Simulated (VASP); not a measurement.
# RhCl4 (Im-3m) in VASP: single point with PBE

Aim: the single point of RhCl4 with PBE.

Program: VASP 6.6.1. These are calculated values, not measurements. Logs are shortened: lines on timing, memory, paths and dates and some standing lists are left out, and cuts for length are marked.

**1. The cell of the first run**

Symmetry: Im-3m, No. 229, cubic system. The conventional cell has a = 5.952 Å, b = 5.952 Å, c = 5.952 Å, α = 90.00°, β = 90.00°, γ = 90.00°. Rh (site symmetry m-3m) has 8 Cl at 2.58 Å within 3.4 Å. Cl (site symmetry -3m) has 2 Rh at 2.58 Å and 6 Cl at 2.98 Å within 3.4 Å.

The cell was generated, and may not be a known phase.

**2. Single point, PBE, collinear spin, ferromagnetic start**

The input, INCAR:

```
SYSTEM = RhCl4
  PREC = Accurate
  ENCUT = 500
  EDIFF = 1E-6
  ISMEAR = 0
  SIGMA = 0.15
  LREAL = .False.
  LASPH = .True.
  NELM = 200
  ALGO = Normal
  ISIF = 2
  LWAVE = .False.
  LCHARG = .False.
  ISPIN = 2
  MAGMOM = 1 0 0 0 0
  LORBIT = 11
  LMAXMIX = 4
  GGA = PE
  NBANDS = 34
  GGA_COMPAT = .False.
```

The input, KPOINTS:

```
regular mesh
0
Gamma
  3 3 3
  0 0 0
```

The input, POSCAR:

```
RhCl4
1.0
   -2.9761027088      2.9761027088      2.9761027088
    2.9761027088     -2.9761027088      2.9761027088
    2.9761027088      2.9761027088     -2.9761027088
Rh Cl
1 4
Direct
    0.0000000000      0.0000000000      0.0000000000
    0.5000000000      0.5000000000      0.5000000000
    0.0000000000      0.0000000000      0.5000000000
    0.0000000000      0.5000000000      0.0000000000
    0.5000000000      0.0000000000      0.0000000000
```

Potentials or basis: VASP PAW PBE potentials, release 64 (Rh_pv, Cl).

Started as:

```sh
$ cat potpaw_PBE.64/Rh_pv/POTCAR potpaw_PBE.64/Cl/POTCAR > POTCAR
$ mpirun -np 1 vasp_std > vasp.out
```

OUTCAR:

```text
SYSTEM = RhCl4
   PREC = Accurate
   ENCUT = 500
   EDIFF = 1E-6
   ISMEAR = 0
   LREAL = .False.
   LASPH = .True.
   NELM = 200
   ISIF = 2
   ISPIN = 2
   LORBIT = 11
   GGA = PE

 ion  position               nearest neighbor table
   1  0.000  0.000  0.000-   2 2.58   3 2.58   4 2.58   5 2.58   3 2.58   4 2.58   5 2.58   2 2.58

   2  0.500  0.500  0.500-   1 2.58   1 2.58
   3  0.000  0.000  0.500-   1 2.58   1 2.58
   4  0.000  0.500  0.000-   1 2.58   1 2.58
   5  0.500  0.000  0.000-   1 2.58   1 2.58

  LATTYP: Found a body centered cubic cell.
 ALAT       =     5.9522054176

  Lattice vectors:

 A1 = (  -2.9761027088,   2.9761027088,   2.9761027088)
 A2 = (   2.9761027088,  -2.9761027088,   2.9761027088)
 A3 = (   2.9761027088,   2.9761027088,  -2.9761027088)

Analysis of symmetry for initial positions (statically):
=====================================================================
 Subroutine PRICEL returns:
 Original cell was already a primitive cell.

 Routine SETGRP: Setting up the symmetry group for a
 body centered cubic supercell.

 Subroutine GETGRP returns: Found 48 space group operations
 (whereof 48 operations were pure point group operations)
 out of a pool of 48 trial point group operations.

The static configuration has the point symmetry O_h .

Analysis of symmetry for dynamics (positions and initial velocities):
=====================================================================
 Subroutine PRICEL returns:
 Original cell was already a primitive cell.

 Routine SETGRP: Setting up the symmetry group for a
 body centered cubic supercell.

 Subroutine GETGRP returns: Found 48 space group operations
 (whereof 48 operations were pure point group operations)
 out of a pool of 48 trial point group operations.

The dynamic configuration has the point symmetry O_h .

Analysis of structural, dynamic, and magnetic symmetry:
=====================================================================
 Subroutine PRICEL returns:
 Original cell was already a primitive cell.

 Routine SETGRP: Setting up the symmetry group for a
 body centered cubic supercell.
[... 114 lines left out ...]
   LORBIT       =     11    0 simple, 1 ext, 2 COOP (PROOUT), +10 PAW based schemes
   GGA     = PE    functional components
   LHFCALC =     F    Hartree Fock is set to
   AEXX    =    0.0000 exact exchange contribution
   IVDW    =     0    specifies the selected vdW correction
   LEPSILON=     F    determine dielectric tensor
   LRPA    =     F    only Hartree local field effects (RPA)
 spin polarized calculation
 Gauss-broadening in eV      SIGMA  =   0.15
  energy-cutoff  :      500.00
  volume of cell :      105.44
 maximum number of plane-waves:      2682
 NGX is ok and might be reduce to    40
   NGX = 19   NGY = 19   NGZ = 19

 number of electron      43.0000008 magnetization       0.2562591

 number of electron      43.0000008 magnetization      -0.0024943

 Free energy of the ion-electron system (eV)
  ---------------------------------------------------
  ext. energy  EPLUGINS =         0.00000000
  ---------------------------------------------------
  free energy    TOTEN  =       -13.81120586 eV

  energy without entropy =      -13.75389927  energy(sigma->0) =      -13.78255257

 E-fermi :   2.7833     XC(G=0):  -9.5938

 val. band max:        2.6846149699   @ k =   0.3333   0.3333   0.0000
 cond. band min:       2.9084787100   @ k =   0.3333   0.0000   0.0000
 fundamental gap:      0.2238637401
 Fermi energy:         2.7833449420

 spin component 1

 k-point     1 :       0.0000    0.0000    0.0000
  band No.  band energies     occupation
      1     -42.8511      1.00000
      2     -42.8511      1.00000
      3     -42.8511      1.00000
      4     -12.8746      1.00000
      5     -11.1777      1.00000
      6     -11.1777      1.00000
[... 133 lines left out ...]
     32      13.7840      0.00000
     33      13.7840      0.00000
 Fermi energy:         2.7833449420

 spin component 2

 k-point     1 :       0.0000    0.0000    0.0000
  band No.  band energies     occupation
      1     -42.8524      1.00000
      2     -42.8524      1.00000
      3     -42.8524      1.00000
      4     -12.8748      1.00000
      5     -11.1779      1.00000
      6     -11.1779      1.00000
[... 133 lines left out ...]
     32      13.7839      0.00000
     33      13.7839      0.00000
 [bands above 33 left out]

------------------------ aborting loop because EDIFF is reached ----------------------------------------

  FORCE on cell =-STRESS in cart. coord.  units (eV):
  Direction    XX          YY          ZZ          XY          YZ          ZX
  --------------------------------------------------------------------------------------
  -------------------------------------------------------------------------------------
  Total       -0.2544689     -0.2544689     -0.2544689      0.0000000     -0.0000000     -0.0000000
  in kB       -3.8667094     -3.8667094     -3.8667094      0.0000000     -0.0000000     -0.0000000
  external PRESSURE =      -3.8667094 kB  Pullay stress =       0.0000000 kB

 VOLUME and BASIS-vectors are now :
 -----------------------------------------------------------------------------
  energy-cutoff  :      500.00
  volume of cell :      105.44
      direct lattice vectors                 reciprocal lattice vectors
    -2.976102709  2.976102709  2.976102709     0.000000000  0.168004954  0.168004954
     2.976102709 -2.976102709  2.976102709     0.168004954  0.000000000  0.168004954
     2.976102709  2.976102709 -2.976102709     0.168004954  0.168004954  0.000000000

 POSITION                                       TOTAL-FORCE (eV/Angst)
 -----------------------------------------------------------------------------------
      0.00000      0.00000      0.00000         0.000000     -0.000000      0.000000
      1.48805      1.48805      1.48805        -0.000000     -0.000000      0.000000
      1.48805      1.48805     -1.48805        -0.000000      0.000000     -0.000000
      1.48805     -1.48805      1.48805         0.000000     -0.000000      0.000000
     -1.48805      1.48805      1.48805        -0.000000      0.000000     -0.000000
 -----------------------------------------------------------------------------------
    total drift:                                0.000000     -0.000000      0.000000

  FREE ENERGIE OF THE ION-ELECTRON SYSTEM (eV)
  ---------------------------------------------------
  free  energy   TOTEN  =       -13.8112058560 eV

  energy  without entropy=      -13.7538992741  energy(sigma->0) =      -13.78255257

 total charge

# of ion       s       p       d       tot
------------------------------------------
    1        0.234   6.138   7.067  13.439
    2        1.632   3.353   0.000   4.985
    3        1.632   3.353   0.000   4.985
    4        1.632   3.353   0.000   4.985
    5        1.632   3.353   0.000   4.985
--------------------------------------------------
tot          6.761  19.551   7.067  33.380

 magnetization (x)

# of ion       s       p       d       tot
------------------------------------------
    1       -0.000  -0.000  -0.001  -0.001
    2       -0.000  -0.000   0.000  -0.000
    3       -0.000  -0.000   0.000  -0.000
    4       -0.000  -0.000   0.000  -0.000
    5       -0.000  -0.000   0.000  -0.000
--------------------------------------------------
tot         -0.000  -0.001  -0.001  -0.002
```

OSZICAR:

```text
N       E                     dE             d eps       ncg     rms          rms(c)
DAV:   1     0.312380374303E+03    0.31238E+03   -0.21843E+04   608   0.113E+03
[... 12 lines left out ...]
DAV:  14    -0.138111521331E+02   -0.81583E-05   -0.12930E-04   634   0.607E-02    0.455E-02
DAV:  15    -0.138111817846E+02   -0.29652E-04   -0.54837E-05   636   0.453E-02    0.238E-02
DAV:  16    -0.138111916306E+02   -0.98459E-05   -0.76703E-06   620   0.170E-02    0.184E-02
DAV:  17    -0.138111971058E+02   -0.54752E-05   -0.21552E-06   482   0.956E-03    0.134E-02
DAV:  18    -0.138112034192E+02   -0.63134E-05   -0.62521E-06   600   0.162E-02    0.750E-03
DAV:  19    -0.138112056026E+02   -0.21835E-05   -0.43654E-06   596   0.133E-02    0.400E-03
DAV:  20    -0.138112058560E+02   -0.25336E-06   -0.43927E-07   302   0.363E-03
   1 F= -.13811206E+02 E0= -.13782553E+02  d E =-.573066E-01  mag=    -0.0008
```

Run time: 52 s. Hardware: 1 thread of Intel Xeon (Emerald Rapids), shared host; peak memory 0.28 GiB.

What came out:

```
Free energy                                           : -13.8112 eV
Pressure                                              : -0.4 GPa
Net moment                                            : 0.00 μB per cell
Valence electrons inside the program's atomic spheres : Rh 13.44; Cl 4.99
```

Caveat: the k points lie up to 0.50 Å⁻¹ apart.
